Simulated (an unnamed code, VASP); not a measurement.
# Al2InN3 in VASP and in the unnamed code

```
In Al N
1.0
     0.00002    5.59047   -0.00407
     4.85470    2.79903   -5.23724
    -4.90622    2.79900   -5.28562
In Al N
4 8 12
Direct
  0.17236 0.17139 0.82718
  0.15527 0.83673 0.17849
  0.57682 0.42391 0.09291
  0.66034 0.99535 0.00174
  0.66486 0.66774 0.34717
  0.66413 0.34116 0.65880
  0.57268 0.08414 0.42855
  0.08798 0.58794 0.91057
  0.08434 0.91253 0.58312
  0.16245 0.50338 0.51138
  0.58978 0.74362 0.73673
  0.06804 0.26422 0.27102
  0.87967 0.49563 0.15296
  0.36765 0.95940 0.63255
  0.84740 0.14412 0.48388
  0.34997 0.66013 0.95109
  0.73283 0.89613 0.26022
  0.28222 0.41721 0.72016
  0.75549 0.24143 0.87352
  0.28404 0.71396 0.41474
  0.86419 0.79455 0.79261
  0.33405 0.30662 0.34373
  0.78181 0.55660 0.55865
  0.23198 0.09317 0.08851
```

Alike in both runs: task relaxation of cell and atoms; functional r2SCAN; k mesh 4 × 3 × 3; occupations gaussian, width 0.1 eV; no spin polarisation.

```csv
,VASP,unnamed code
version,VASP 6.6.1,unnamed code
potentials or method,"VASP PAW PBE potentials, release 64 (In_d, Al, N)","scalar-relativistic, plane waves, PAW"
plane-wave cutoff (eV),600,500
valence electrons in the cell,136,136
```

```csv
,VASP,unnamed code,unnamed code less VASP
"gap on the k mesh at the Fermi level, each at its own relaxed structure (eV)",2.55,2.52,-0.026
relaxed volume (Å³/atom),11.96,11.96,-0.004
```

VASP's potentials were made for PBE, not for r2SCAN.

Time and hardware:

- unnamed code: 78 s of wall time on 4 threads of an Arm Neoverse V1, started by `dft run input.yaml --threads 4 --pin off --max-ram 9216MiB --backend cpu --events-out ev --progress --plain --runs-dir out`.

Each run was timed once on a host shared with other jobs, which can slow it. The unnamed code's time covers its whole relaxation, of 2 steps. The unnamed code was a development build. These times show the scale of the cost.
